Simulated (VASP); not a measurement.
# In4SbAs3 (P-4m2) in VASP: relaxation of cell and atoms with PBE

Aim: the relaxation of cell and atoms of In4SbAs3 with PBE.

All numbers are computed with VASP 6.6.1; they aren't measurements. Logs are shortened: lines on timing, memory, paths and dates and some standing lists are left out, and cuts for length are marked.

## (1) The cell of the first run

The structure is tetragonal, space group P-4m2 (No. 115). Conventional cell: a = 4.290 Å, b = 4.290 Å, c = 12.133 Å, α = 90.00°, β = 90.00°, γ = 90.00°. Within 3.5 Å of As (site symmetry 2mm) lie 4 In at 2.63 Å. Within 3.5 Å of As (site symmetry -4m2) lie 4 In at 2.63 Å. Within 3.5 Å of In (site symmetry 2mm) lie 4 As at 2.63 Å. In (site symmetry 2mm) has 2 Sb at 2.63 Å and 2 As at 2.63 Å within 3.5 Å. Sb (site symmetry -4m2) has 4 In at 2.63 Å within 3.5 Å.

## (2) Relaxation of cell and atoms, PBE

The input, INCAR:

```
SYSTEM = In4SbAs3
  PREC = Accurate
  ENCUT = 600
  EDIFF = 1E-6
  ISMEAR = -1
  SIGMA = 0.02
  LREAL = .FALSE.
  LASPH = .TRUE.
  NELM = 100
  ALGO = Normal
  ISIF = 3
  LWAVE = .FALSE.
  LCHARG = .FALSE.
  GGA = PE
  IBRION = 2
  NSW = 80
  EDIFFG = -0.005
```

The input, KPOINTS:

```
Automatic mesh
0
G
  6 6 2
  0 0 0
```

The input, POSCAR:

```
In4SbAs3
1.0
    4.2897505617      0.0000000000      0.0000000000
    0.0000000000      4.2897505617      0.0000000000
    0.0000000000      0.0000000000     12.1332468471
As In Sb
3 4 1
Direct
    0.0000000000      0.0000000000      0.2500000000
    0.5000000000      0.5000000000      0.0000000000
    0.0000000000      0.0000000000      0.7500000000
    0.0000000000      0.5000000000      0.1250000000
    0.5000000000      0.0000000000      0.8750000000
    0.0000000000      0.5000000000      0.6250000000
    0.5000000000      0.0000000000      0.3750000000
    0.5000000000      0.5000000000      0.5000000000
```

Potentials or basis: VASP PAW PBE potentials, release 64 (As, In_d, Sb).

Started as:

```console
$ cat potpaw_PBE.64/As/POTCAR potpaw_PBE.64/In_d/POTCAR potpaw_PBE.64/Sb/POTCAR > POTCAR
$ mpirun -np 1 vasp_std > vasp.out
```

OUTCAR:

```text
SYSTEM = In4SbAs3
   PREC = Accurate
   ENCUT = 600
   EDIFF = 1E-6
   ISMEAR = -1
   LREAL = .FALSE.
   LASPH = .TRUE.
   NELM = 100
   ISIF = 3
   GGA = PE
   IBRION = 2
   NSW = 80
   EDIFFG = -0.005

 ion  position               nearest neighbor table
   1  0.000  0.000  0.250-   4 2.63   7 2.63   4 2.63   7 2.63
   2  0.500  0.500  0.000-   4 2.63   5 2.63   5 2.63   4 2.63
   3  0.000  0.000  0.750-   5 2.63   6 2.63   6 2.63   5 2.63
   4  0.000  0.500  0.125-   1 2.63   2 2.63   1 2.63   2 2.63
   5  0.500  0.000  0.875-   2 2.63   3 2.63   2 2.63   3 2.63
   6  0.000  0.500  0.625-   3 2.63   8 2.63   3 2.63   8 2.63
   7  0.500  0.000  0.375-   1 2.63   8 2.63   8 2.63   1 2.63
   8  0.500  0.500  0.500-   6 2.63   7 2.63   7 2.63   6 2.63

  LATTYP: Found a simple tetragonal cell.
 ALAT       =     4.2897505617
 C/A-ratio  =     2.8284271247

  Lattice vectors:

 A1 = (   4.2897505617,   0.0000000000,   0.0000000000)
 A2 = (   0.0000000000,   4.2897505617,   0.0000000000)
 A3 = (   0.0000000000,   0.0000000000,  12.1332468471)

Analysis of symmetry for initial positions (statically):
=====================================================================
 Subroutine PRICEL returns:
 Original cell was already a primitive cell.

 Routine SETGRP: Setting up the symmetry group for a
 simple tetragonal supercell.

 Subroutine GETGRP returns: Found  8 space group operations
 (whereof  8 operations were pure point group operations)
 out of a pool of 16 trial point group operations.

The static configuration has the point symmetry D_2d.

Analysis of symmetry for dynamics (positions and initial velocities):
=====================================================================
 Subroutine PRICEL returns:
 Original cell was already a primitive cell.

 Routine SETGRP: Setting up the symmetry group for a
 simple tetragonal supercell.

 Subroutine GETGRP returns: Found  8 space group operations
 (whereof  8 operations were pure point group operations)
 out of a pool of 16 trial point group operations.

The dynamic configuration has the point symmetry D_2d.

 Subroutine INISYM returns: Found  8 space group operations
 (whereof  8 operations are pure point group operations),
 and found     1 'primitive' translations

----------------------------------------------------------------------------------------

                                     Primitive cell

  volume of cell :     223.2755

  direct lattice vectors                    reciprocal lattice vectors
     4.289750562  0.000000000  0.000000000     0.233113787  0.000000000  0.000000000
     0.000000000  4.289750562  0.000000000     0.000000000  0.233113787  0.000000000
     0.000000000  0.000000000 12.133246847     0.000000000  0.000000000  0.082418170

  length of vectors
     4.289750562  4.289750562 12.133246847     0.233113787  0.233113787  0.082418170

  position of ions in fractional coordinates (direct lattice)
[... 90 lines left out ...]
   IBRION =      2    ionic relax: 0-MD 1-quasi-New 2-CG
   NFREE  =      1    steps in history (QN), initial steepest desc. (CG)
   ISIF   =      3    stress and relaxation
   ISYM   =      2    0-nonsym 1-usesym 2-fastsym
   POTIM  = 0.5000    time-step for ionic-motion
   TEBEG  =    0.0;   TEEND  =   0.0 temperature during run
   PSTRESS=    0.0 pullay stress
   NELECT =      72.0000    total number of electrons
   NUPDOWN=      -1.0000    fix difference up-down
   EMIN   =  10.00;   EMAX   =-10.00  energy-range for DOS
   EFERMI =   0.00;   METHOD = LEGACY
   ISMEAR =    -1;   SIGMA  =   0.02  broadening in eV -4-tet -1-fermi 0-gaus
   EFERMI_NEDOS =   21; number of points for ismear=-14 and -15
   IALGO  =     38    algorithm
   IMIX   =      4    mixing-type and parameters
     AMIX     =   0.40;   BMIX     =  1.00
     AMIX_MAG =   1.60;   BMIX_MAG =  1.00
  volume/ion in A,a.u.               =      27.91       188.34
  Fermi-wavevector in a.u.,A,eV,Ry     =   1.122635  2.121473 17.147553  1.260310
  Thomas-Fermi vector in A             =   2.259296
   LORBIT       =      0    0 simple, 1 ext, 2 COOP (PROOUT), +10 PAW based schemes
   GGA     = PE    functional components
   LHFCALC =     F    Hartree Fock is set to
   AEXX    =    0.0000 exact exchange contribution
   IVDW    =     0    specifies the selected vdW correction
   LEPSILON=     F    determine dielectric tensor
   LRPA    =     F    only Hartree local field effects (RPA)
 conjugate gradient relaxation of ions
 non-spin polarized calculation
  energy-cutoff  :      600.00
  volume of cell :      223.28
 maximum number of plane-waves:      7510
 NGX is ok and might be reduce to    36
   NGX = 17   NGY = 17   NGZ = 49

--------------------------------------- Ionic step        1  -------------------------------------------

 number of electron      72.0000003 magnetization

 Free energy of the ion-electron system (eV)
  ---------------------------------------------------
  ext. energy  EPLUGINS =         0.00000000
  ---------------------------------------------------
  free energy    TOTEN  =       -29.20253071 eV

  energy without entropy =      -29.20134582  energy(sigma->0) =      -29.20193826

 E-fermi :   5.1982     XC(G=0):  -9.1787

 val. band max:        5.1924736666   @ k =   0.0000   0.0000   0.0000
 cond. band min:       5.8789291578   @ k =   0.5000   0.0000   0.0000
 fundamental gap:      0.6864554913
 Fermi energy:         5.1982143911

 k-point     1 :       0.0000    0.0000    0.0000
  band No.  band energies     occupation
      1      -9.6645      2.00000
      2      -9.5845      2.00000
      3      -9.5292      2.00000
      4      -9.5292      2.00000
      5      -9.4421      2.00000
      6      -9.4421      2.00000
[... 1028 lines left out ...]
  FREE ENERGIE OF THE ION-ELECTRON SYSTEM (eV)
  ---------------------------------------------------
  free  energy   TOTEN  =       -29.8754251157 eV

  energy  without entropy=      -29.8743301630  energy(sigma->0) =      -29.87487764

[... ionic steps 4 to 8 ...]

--------------------------------------- Ionic step        9  -------------------------------------------

 number of electron      72.0000007 magnetization

------------------------ aborting loop because EDIFF is reached ----------------------------------------
[... 79 lines left out ...]
--------------------------------------- Ionic step       11  -------------------------------------------

 number of electron      72.0000012 magnetization

 Free energy of the ion-electron system (eV)
  ---------------------------------------------------
  ext. energy  EPLUGINS =         0.00000000
  ---------------------------------------------------
  free energy    TOTEN  =       -29.97052495 eV

  energy without entropy =      -29.96950974  energy(sigma->0) =      -29.97001734

 E-fermi :   4.0792     XC(G=0):  -8.6864

 val. band max:        4.0756556487   @ k =   0.0000   0.0000   0.0000
 cond. band min:       4.5162761256   @ k =   0.5000   0.0000   0.0000
 fundamental gap:      0.4406204769
 Fermi energy:         4.0792485202

 k-point     1 :       0.0000    0.0000    0.0000
  band No.  band energies     occupation
      1     -10.4538      2.00000
      2     -10.3969      2.00000
      3     -10.3597      2.00000
      4     -10.3356      2.00000
      5     -10.3356      2.00000
      6     -10.3181      2.00000
[... 944 lines left out ...]
  FREE ENERGIE OF THE ION-ELECTRON SYSTEM (eV)
  ---------------------------------------------------
  free  energy   TOTEN  =       -29.9705249461 eV

  energy  without entropy=      -29.9695097367  energy(sigma->0) =      -29.97001734

 reached required accuracy - stopping structural energy minimisation
```

CONTCAR:

```text
In4SbAs3
   1.00000000000000
     4.4611320325371508   -0.0000000000000000    0.0000000000000000
    -0.0000000000000000    4.4611320325371508    0.0000000000000000
    -0.0000000000000000   -0.0000000000000000   12.5771339839158856
  As              In              Sb
     3     4     1
Direct
     0.0000000000000000    0.0000000000000000    0.2410937679020920
     0.5000000000000000    0.5000000000000000    0.0000000000000000
     0.0000000000000000    1.0000000000000000    0.7589062320979080
     0.0000000000000000    0.5000000000000000    0.1203537528566654
     0.5000000000000000    1.0000000000000000    0.8796462471433345
     0.0000000000000000    0.5000000000000000    0.6380840160648037
     0.5000000000000000    0.0000000000000000    0.3619159839351960
     0.5000000000000000    0.5000000000000000    0.5000000000000000

  0.00000000E+00  0.00000000E+00  0.00000000E+00
  0.00000000E+00  0.00000000E+00  0.00000000E+00
  0.00000000E+00  0.00000000E+00  0.00000000E+00
  0.00000000E+00  0.00000000E+00  0.00000000E+00
  0.00000000E+00  0.00000000E+00  0.00000000E+00
  0.00000000E+00  0.00000000E+00  0.00000000E+00
  0.00000000E+00  0.00000000E+00  0.00000000E+00
  0.00000000E+00  0.00000000E+00  0.00000000E+00
```

Run time: 20 min. Hardware: 1 thread of Intel Xeon 6975P-C (Granite Rapids), shared host; peak memory 0.52 GiB.

What came out:

```
Free energy                           : -29.9705 eV
Relaxed volume                        : 31.29 Å³/atom
Relaxed cell                          : a = 4.461 Å, b = 4.461 Å, c = 12.577 Å, α = 90.00°, β = 90.00°, γ = 90.00°
Space group after relaxing (to 0.1 Å) : P-4m2 (No. 115)
Energy gained by relaxing             : 96.0 meV/atom
Ionic steps                           : 11
Pressure after relaxing               : 0.0 GPa
Band gap on the k mesh                : zero (filled and empty bands touch)
```

Forces in eV/Å, atoms in the order of the input:
```
As   0.000  0.000  0.002
As   0.000  0.000  0.000
As   0.000  0.000 -0.002
In   0.000  0.000  0.001
In   0.000  0.000 -0.001
In   0.000  0.000  0.003
In   0.000  0.000 -0.003
Sb   0.000  0.000  0.000
```

Step by step:
```csv
step,energy change (eV),largest force (eV/Å),pressure (GPa),volume (Å³)
1,0.0000,1.4973,7.23,223.28
2,-0.5789,0.3286,-2.31,266.49
3,-0.6729,0.5930,-0.31,253.10
4,-0.7068,0.3629,-0.15,251.94
5,-0.7356,0.3446,0.19,249.56
6,-0.7530,0.1937,-0.04,250.69
7,-0.7619,0.1729,-0.33,252.25
8,-0.7665,0.0527,0.26,248.91
9,-0.7671,0.0804,0.11,249.78
10,-0.7680,0.0139,0.00,250.38
11,-0.7680,0.0029,-0.02,250.31
```

Final structure:
```
CELL_PARAMETERS angstrom
4.46113 0.00000 0.00000
0.00000 4.46113 0.00000
0.00000 0.00000 12.57713
ATOMIC_POSITIONS crystal
As 0.00000 0.00000 0.24109
As 0.50000 0.50000 0.00000
As 0.00000 0.00000 0.75891
In 0.00000 0.50000 0.12035
In 0.50000 0.00000 0.87965
In 0.00000 0.50000 0.63808
In 0.50000 0.00000 0.36192
Sb 0.50000 0.50000 0.50000
```

Levels at points of the mesh, in eV from the Fermi level:
```csv
k point,band 32,band 33,band 34,band 35,band 36,band 37,band 38,band 39,band 40,band 41
"(0.00, 0.00, 0.00)",-1.19,-1.19,-0.69,-0.08,0.00,0.00,1.52,1.68,1.90,2.11
"(0.50, 0.00, 0.00)",-1.20,-1.17,-0.97,-0.95,-0.42,0.44,0.74,1.99,2.42,4.12
"(0.50, 0.50, 0.00)",-2.62,-2.21,-2.14,-2.14,-2.06,1.46,1.59,1.77,1.77,3.65
"(0.00, 0.00, 0.50)",-1.85,-0.72,-0.72,-0.30,-0.30,1.25,1.27,1.58,1.64,2.08
"(0.50, 0.00, 0.50)",-1.82,-1.20,-1.19,-1.18,-0.42,1.31,1.40,1.47,1.93,3.88
"(0.50, 0.50, 0.50)",-2.45,-2.41,-2.41,-2.38,-2.28,2.26,2.35,2.39,2.39,2.42
```

Caveat: semilocal functionals underestimate gaps, and a narrow one can read as zero; spin-orbit coupling is left out, which moves the levels of the heavy elements.

The gap in the log of VASP goes by the Fermi energy; the results here count the filled bands.